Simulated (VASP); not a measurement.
# Si in VASP: single point with PBE

Aim: the single point of Si with PBE.

Program: VASP 6.6.1. These are calculated values, not measurements. Logs are shortened: lines on timing, memory, paths and dates and some standing lists are left out, and cuts for length are marked.

### Step 1. The cell of the first run

The cell holds a slab with vacuum, 24 atoms: a = 7.735 Å, b = 7.735 Å, c = 21.437 Å, α = 90.00°, β = 90.00°, γ = 90.00°.

### Step 2. Single point, PBE

INCAR

```
ALGO = Normal ; DIPOL = 0.5 0.5 0.500
EDIFF = 1E-6 ; ENCUT = 400
GGA = PE ; GGA_COMPAT = False
IDIPOL = 3 ; ISIF = 2
ISMEAR = 0 ; ISYM = 0
LASPH = True ; LCHARG = False
LDIPOL = True ; LREAL = False
LWAVE = False ; NBANDS = 66
NELM = 120 ; NELMDL = -8
PREC = Accurate ; SIGMA = 0.03
```

KPOINTS

```
k-points
0
Gamma
  3 3 1
```

POSCAR

```
Si
1.0
    7.7352696329      0.0000000000      0.0000000000
    0.0000000000      7.7352696329      0.0000000000
    0.0000000000      0.0000000000     21.4370769963
Si
24
Direct
   -0.0838454085     -0.0027945779      0.3386497688
    1.1281221528      0.4977790986      0.3676303578
    0.6253523334      0.9999998110      0.3771964432
    0.4135543310      0.5002902636      0.3353035990
    0.4927826911      0.2685379547      0.4035555527
    0.4857230784      0.7348884353      0.4034329376
    0.0075181446      0.2358519758      0.4029510130
    0.0009349899      0.7576901546      0.4030678841
    0.2445382659      0.7606580501      0.4731069275
    0.2531365589      0.2386923530      0.4730393893
    0.7441361180      0.7259621860      0.4619834252
    0.7529847651      0.2717201665      0.4620947519
    0.7386421425      0.9985323551      0.5143672248
    0.7462368820      0.4984083937      0.5347468253
    0.2452021094     -0.0003973976      0.5414682492
    0.2470753310      0.5006066313      0.5355734232
    0.4976288254      0.5288234267      0.6022291609
    0.5176521108      0.9965138638      0.5920574015
   -0.0043810458      0.4779853334      0.6020343052
   -0.0305450877      1.0047567182      0.5900626426
   -0.1397954846      0.7373511589      0.6272242513
   -0.0863227410      0.2336658782      0.6640465232
    0.5758796235      0.7684688164      0.6676424325
    0.6277893140      0.2660089507      0.6265355103
```

Potentials or basis: VASP PAW PBE potentials, release 64 (Si).

Started as:

```sh
> cat potpaw_PBE.64/Si/POTCAR > POTCAR
> mpirun -np 1 vasp_std > vasp.out
```

OUTCAR:

```text
EDIFF = 1E-6
   ENCUT = 400
   GGA = PE
   ISIF = 2
   ISMEAR = 0
   ISYM = 0
   LASPH = True
   LREAL = False
   NELM = 120
   NELMDL = -8
   PREC = Accurate

 ion  position               nearest neighbor table
   1  0.916  0.997  0.339-   3 2.40   8 2.40   7 2.41
   2  0.128  0.498  0.368-   4 2.31   7 2.36   8 2.36
   3  0.625  1.000  0.377-   5 2.38   6 2.39   1 2.40  11 2.94  12 2.95  13 3.07
   4  0.414  0.500  0.335-   2 2.31   5 2.39   6 2.40
   5  0.493  0.269  0.404-  12 2.37   3 2.38  10 2.39   4 2.39
   6  0.486  0.735  0.403-  11 2.36   3 2.39   4 2.40   9 2.40
   7  0.008  0.236  0.403-   2 2.36  12 2.36   1 2.41  10 2.42
   8  0.001  0.758  0.403-   2 2.36  11 2.37   1 2.40   9 2.41
   9  0.245  0.761  0.473-  15 2.36   6 2.40   8 2.41  16 2.42
  10  0.253  0.239  0.473-  15 2.36   5 2.39   7 2.42  16 2.43
  11  0.744  0.726  0.462-  14 2.35   6 2.36   8 2.37  13 2.39   3 2.94
  12  0.753  0.272  0.462-  14 2.35   7 2.36   5 2.37  13 2.39   3 2.95
  13  0.739  0.999  0.514-  18 2.39  11 2.39  12 2.39  20 2.41   3 3.07
  14  0.746  0.498  0.535-  12 2.35  11 2.35  19 2.41  17 2.42  24 2.82  21 2.85
  15  0.245  1.000  0.541-   9 2.36  10 2.36  18 2.37  20 2.37
  16  0.247  0.501  0.536-   9 2.42  19 2.42  17 2.42  10 2.43
  17  0.498  0.529  0.602-  24 2.33  23 2.40  16 2.42  14 2.42
  18  0.518  0.997  0.592-  24 2.37  15 2.37  13 2.39  23 2.44
  19  0.996  0.478  0.602-  21 2.33  22 2.40  14 2.41  16 2.42
  20  0.969  0.005  0.590-  21 2.37  15 2.37  13 2.41  22 2.42
  21  0.860  0.737  0.627-  19 2.33  20 2.37  23 2.38  14 2.85
  22  0.914  0.234  0.664-  24 2.37  19 2.40  20 2.42
  23  0.576  0.768  0.668-  21 2.38  17 2.40  18 2.44
  24  0.628  0.266  0.627-  17 2.33  22 2.37  18 2.37  14 2.82

IMPORTANT INFORMATION: All symmetrisations will be switched off!
NOSYMM: (Re-)initialisation of all symmetry stuff for point group C_1.

----------------------------------------------------------------------------------------

                                     Primitive cell

  volume of cell :    1282.6746

  direct lattice vectors                    reciprocal lattice vectors
     7.735269633  0.000000000  0.000000000     0.129277976  0.000000000  0.000000000
     0.000000000  7.735269633  0.000000000     0.000000000  0.129277976  0.000000000
     0.000000000  0.000000000 21.437076996     0.000000000  0.000000000  0.046648151

  length of vectors
     7.735269633  7.735269633 21.437076996     0.129277976  0.129277976  0.046648151

  position of ions in fractional coordinates (direct lattice)
     0.916154592  0.997205422  0.338649769
     0.128122153  0.497779099  0.367630358
     0.625352333  0.999999811  0.377196443
     0.413554331  0.500290264  0.335303599
     0.492782691  0.268537955  0.403555553
     0.485723078  0.734888435  0.403432938
[... 16 lines left out ...]
     0.575879624  0.768468816  0.667642433
     0.627789314  0.266008951  0.626535510

  ion indices of the primitive-cell ions
   primitive index   ion index
                 1           1
                 2           2
                 3           3
                 4           4
                 5           5
                 6           6
[... 16 lines left out ...]
                23          23
                24          24

----------------------------------------------------------------------------------------

 KPOINTS: k-points

Automatic generation of k-mesh.
 Grid dimensions read from file:
 generate k-points for:    3    3    1

 Generating k-lattice:

  Cartesian coordinates                     Fractional coordinates (reciprocal lattice)
     0.043092659  0.000000000  0.000000000     0.333333333  0.000000000  0.000000000
     0.000000000  0.043092659  0.000000000     0.000000000  0.333333333  0.000000000
     0.000000000  0.000000000  0.046648151     0.000000000  0.000000000  1.000000000

  Length of vectors
     0.043092659  0.043092659  0.046648151

  Shift w.r.t. Gamma in fractional coordinates (k-lattice)
     0.000000000  0.000000000  0.000000000

 Subroutine IBZKPT returns following result:
 ===========================================

 Found      5 irreducible k-points:

 Following reciprocal coordinates:
            Coordinates               Weight
  0.000000  0.000000  0.000000      1.000000
  0.333333  0.000000  0.000000      2.000000
  0.000000  0.333333  0.000000      2.000000
  0.333333  0.333333  0.000000      2.000000
 -0.333333  0.333333  0.000000      2.000000
   k-points           NKPTS =      5   k-points in BZ     NKDIM =      5   number of bands    NBANDS=     66
   number of dos      NEDOS =    301   number of ions     NIONS =     24
   total plane-waves  NPLWV = 350000
   dimension x,y,z NGX =    50 NGY =   50 NGZ =  140
   dimension x,y,z NGXF=   100 NGYF=  100 NGZF=  280
   ions per type =              24
   NGX,Y,Z   is equivalent  to a cutoff of  10.75, 10.75, 10.86 a.u.
   NGXF,Y,Z  is equivalent  to a cutoff of  21.49, 21.49, 21.71 a.u.
 SYSTEM =  unknown system
   PREC   = accura    normal or accurate (medium, high low for compatibility)
   ISTART =      0    job   : 0-new  1-cont  2-samecut
   ICHARG =      2    charge: 1-file 2-atom 10-const
   ISPIN  =      1    spin polarized calculation?
   LNONCOLLINEAR =      F non collinear calculations
   LSORBIT =      F    spin-orbit coupling
   LASPH  =      T    aspherical Exc in radial PAW
   ENCUT  =  400.0 eV  29.40 Ry    5.42 a.u.  12.61 12.61 34.96*2*pi/ulx,y,z
   NELM   =    120;   NELMIN=  2; NELMDL= -8     # of ELM steps
   EDIFF  = 0.1E-05   stopping-criterion for ELM
   LREAL  =      F    real-space projection
   EDIFFG = 0.1E-04   stopping-criterion for IOM
   NSW    =      0    number of steps for IOM
   IBRION =     -1    ionic relax: 0-MD 1-quasi-New 2-CG
   NFREE  =      0    steps in history (QN), initial steepest desc. (CG)
   ISIF   =      2    stress and relaxation
   ISYM   =      0    0-nonsym 1-usesym 2-fastsym
   POTIM  = 0.5000    time-step for ionic-motion
   TEBEG  =    0.0;   TEEND  =   0.0 temperature during run
   PSTRESS=    0.0 pullay stress
   NELECT =      96.0000    total number of electrons
   NUPDOWN=      -1.0000    fix difference up-down
   EMIN   =  10.00;   EMAX   =-10.00  energy-range for DOS
   EFERMI =   0.00;   METHOD = LEGACY
   ISMEAR =     0;   SIGMA  =   0.03  broadening in eV -4-tet -1-fermi 0-gaus
   EFERMI_NEDOS =   21; number of points for ismear=-14 and -15
   IALGO  =     38    algorithm
   IMIX   =      4    mixing-type and parameters
     AMIX     =   0.40;   BMIX     =  1.00
     AMIX_MAG =   1.60;   BMIX_MAG =  1.00
  volume/ion in A,a.u.               =      53.44       360.66
  Fermi-wavevector in a.u.,A,eV,Ry     =   0.689911  1.303743  6.476063  0.475977
  Thomas-Fermi vector in A             =   1.771130
   LORBIT       =      0    0 simple, 1 ext, 2 COOP (PROOUT), +10 PAW based schemes
   GGA     = PE    functional components
   LHFCALC =     F    Hartree Fock is set to
   AEXX    =    0.0000 exact exchange contribution
   IVDW    =     0    specifies the selected vdW correction
   LEPSILON=     F    determine dielectric tensor
   LRPA    =     F    only Hartree local field effects (RPA)
 non-spin polarized calculation
 Gauss-broadening in eV      SIGMA  =   0.03
  energy-cutoff  :      400.00
  volume of cell :     1282.67
 maximum number of plane-waves:     23335
 NGX is ok and might be reduce to    50

 dipolmoment           0.000000      0.000000     -0.017692 electrons x Angstroem

 number of electron      95.9999999 magnetization

 dipolmoment           0.000000      0.000000      0.015466 electrons x Angstroem

 Free energy of the ion-electron system (eV)
  ---------------------------------------------------
  ext. energy  EPLUGINS =         0.00000000
  ---------------------------------------------------
  free energy    TOTEN  =      -120.65821478 eV

  energy without entropy =     -120.65731432  energy(sigma->0) =     -120.65776455

 E-fermi :  -0.9430     XC(G=0):  -4.2767

 val. band max:       -0.9861121188   @ k =   0.3333   0.3333   0.0000
 cond. band min:      -0.9063210156   @ k =   0.0000   0.0000   0.0000
 fundamental gap:      0.0797911032
 Fermi energy:        -0.9429628010

 k-point     1 :       0.0000    0.0000    0.0000
  band No.  band energies     occupation
      1     -12.6662      2.00000
      2     -11.7941      2.00000
      3     -10.8815      2.00000
      4     -10.7055      2.00000
      5     -10.6535      2.00000
      6     -10.1129      2.00000
[... 52 lines left out ...]
     59       1.3621      0.00000
     60       1.4254      0.00000

 k-point     2 :       0.3333    0.0000    0.0000
  band No.  band energies     occupation
      1     -12.4931      2.00000
      2     -11.7438      2.00000
      3     -11.4663      2.00000
      4     -10.6419      2.00000
      5     -10.4446      2.00000
      6     -10.4158      2.00000
[... 52 lines left out ...]
     59       1.4585      0.00000
     60       1.5128      0.00000

 k-point     3 :       0.0000    0.3333    0.0000
  band No.  band energies     occupation
      1     -12.4299      2.00000
      2     -11.7793      2.00000
      3     -11.5195      2.00000
      4     -10.9616      2.00000
      5     -10.4529      2.00000
      6      -9.9023      2.00000
[... 52 lines left out ...]
     59       1.5966      0.00000
     60       1.6725      0.00000

 k-point     4 :       0.3333    0.3333    0.0000
  band No.  band energies     occupation
      1     -12.2580      2.00000
      2     -11.6468      2.00000
      3     -11.5094      2.00000
      4     -11.1429      2.00000
      5     -10.7626      2.00000
      6     -10.4470      2.00000
[... 52 lines left out ...]
     59       1.7710      0.00000
     60       1.9226      0.00000

 k-point     5 :      -0.3333    0.3333    0.0000
  band No.  band energies     occupation
      1     -12.2585      2.00000
      2     -11.6411      2.00000
      3     -11.5218      2.00000
      4     -11.1209      2.00000
      5     -10.7816      2.00000
      6     -10.4501      2.00000
[... 52 lines left out ...]
     59       1.7034      0.00000
     60       1.8428      0.00000
 [bands above 60 left out]

------------------------ aborting loop because EDIFF is reached ----------------------------------------

 vacuum level on the upper side and lower side of the slab       (xc-potential included)        -0.059        -0.093

  FORCE on cell =-STRESS in cart. coord.  units (eV):
  Direction    XX          YY          ZZ          XY          YZ          ZX
  --------------------------------------------------------------------------------------
  -------------------------------------------------------------------------------------
  Total      -10.1115935     -4.4849632     -0.1655077     -1.2176058     -0.0608606     -0.1515691
  in kB      -12.6303011     -5.6021275     -0.2067342     -1.5209005     -0.0760205     -0.1893236
  external PRESSURE =      -6.1463876 kB  Pullay stress =       0.0000000 kB

 VOLUME and BASIS-vectors are now :
 -----------------------------------------------------------------------------
  energy-cutoff  :      400.00
  volume of cell :     1282.67
      direct lattice vectors                 reciprocal lattice vectors
     7.735269633  0.000000000  0.000000000     0.129277976  0.000000000  0.000000000
     0.000000000  7.735269633  0.000000000     0.000000000  0.129277976  0.000000000
     0.000000000  0.000000000 21.437076996     0.000000000  0.000000000  0.046648151

 POSITION                                       TOTAL-FORCE (eV/Angst)
 -----------------------------------------------------------------------------------
      7.08670      7.71365      7.25966         0.018638     -0.007639     -0.005417
      0.99106      3.85046      7.88092         0.036409      0.013541      0.047465
      4.83727      7.73527      8.08599         0.004259      0.013368      0.054845
      3.19895      3.86988      7.18793         0.004964      0.014943      0.057379
      3.81181      2.07721      8.65105        -0.007304      0.001097     -0.029735
      3.75720      5.68456      8.64842        -0.007565     -0.022354     -0.058154
[... 16 lines left out ...]
      4.45458      5.94431     14.31230         0.019209      0.015680     -0.000587
      4.85612      2.05765     13.43109        -0.019810      0.004282      0.047596
 -----------------------------------------------------------------------------------
    total drift:                                0.000301      0.000814      0.000302

  FREE ENERGIE OF THE ION-ELECTRON SYSTEM (eV)
  ---------------------------------------------------
  free  energy   TOTEN  =      -120.6582147849 eV

  energy  without entropy=     -120.6573143195  energy(sigma->0) =     -120.65776455

 vacuum level on the upper side and lower side of the slab         4.009         3.973
```

Run time: 13 min. Hardware: 1 thread of Oxide Virtual Turin-like, shared host; peak memory 0.75 GiB.

Results:

| Item | Value |
| --- | --- |
| Free energy | -120.6582 eV |
| Largest force | 0.063 eV/Å |
| Band gap on the k mesh | 0.08 eV (least direct gap 0.24 eV) |

Forces in eV/Å, atoms in the order of the input:
```
Si   0.019 -0.008 -0.005
Si   0.036  0.014  0.047
Si   0.004  0.013  0.055
Si   0.005  0.015  0.057
Si  -0.007  0.001 -0.030
Si  -0.008 -0.022 -0.058
Si  -0.012  0.011  0.001
Si  -0.015 -0.031 -0.026
Si   0.005  0.007 -0.007
Si  -0.005 -0.008 -0.009
Si  -0.004  0.010  0.007
Si  -0.005 -0.012 -0.026
Si   0.002 -0.004 -0.008
Si   0.004  0.038 -0.022
Si  -0.007  0.017 -0.007
Si  -0.004 -0.010 -0.016
Si  -0.004  0.001 -0.012
Si  -0.015  0.003  0.006
Si   0.008 -0.002 -0.010
Si   0.031 -0.004 -0.015
Si  -0.005 -0.029  0.037
Si  -0.024 -0.019 -0.005
Si   0.019  0.016 -0.001
Si  -0.020  0.004  0.048
```
